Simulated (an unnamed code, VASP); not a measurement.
**One calculation of K, two programs**

```xyz
2
Lattice="4.7653 0.0000 0.0000 -2.3826 4.1268 0.0000 0.0000 0.0000 7.7820" Properties=species:S:1:pos:R:3 pbc="T T T"
K     0.0000    2.7512    1.9455
K     2.3826    1.3756    5.8365
```

Alike in both runs: functional r2SCAN; k mesh 8 × 8 × 4; occupations fermi-dirac, width 0.1 eV; no spin polarisation.

The unnamed code relaxed the structure, and its values are those at the end. VASP's run is a single point on that final structure, the one shown.

|  | VASP | unnamed code |
| --- | --- | --- |
| version | VASP 6.6.1 | unnamed code |
| potentials or method | VASP PAW PBE potentials, release 64 (K_sv) | plane waves (500 eV) with PAW, scalar-relativistic |
| plane-wave cutoff (eV) | 520 | 500 |
| valence electrons in the cell | 18 | 18 |

|  | VASP | unnamed code | unnamed code less VASP |
| --- | --- | --- | --- |
| pressure (GPa) | 0.0 | 0.0 | +0.02 |

VASP's potentials were made for PBE, not for r2SCAN. With one functional, cell and mesh, what is left measures potentials, basis and numerics.

Cost of the runs:

|  | unnamed code | VASP |
| --- | --- | --- |
| wall time | 41 s | not given |
| run on | 1 thread | 1 core |
| processor | Intel Xeon Platinum 8259CL (Skylake/Cascade Lake) | virtual AMD Turin |
| launch command | `dft run input.yaml --threads 1 --pin off --max-ram 3584MiB --backend cpu --events-out ev --progress --plain --runs-dir out` | `mpirun -np 1 vasp_std > vasp.out` |

Each time is that of a single run on a host shared with other jobs, which can slow it. The unnamed code's time covers its whole relaxation, of 4 steps. The unnamed code was a development build. These times show the scale of the cost.
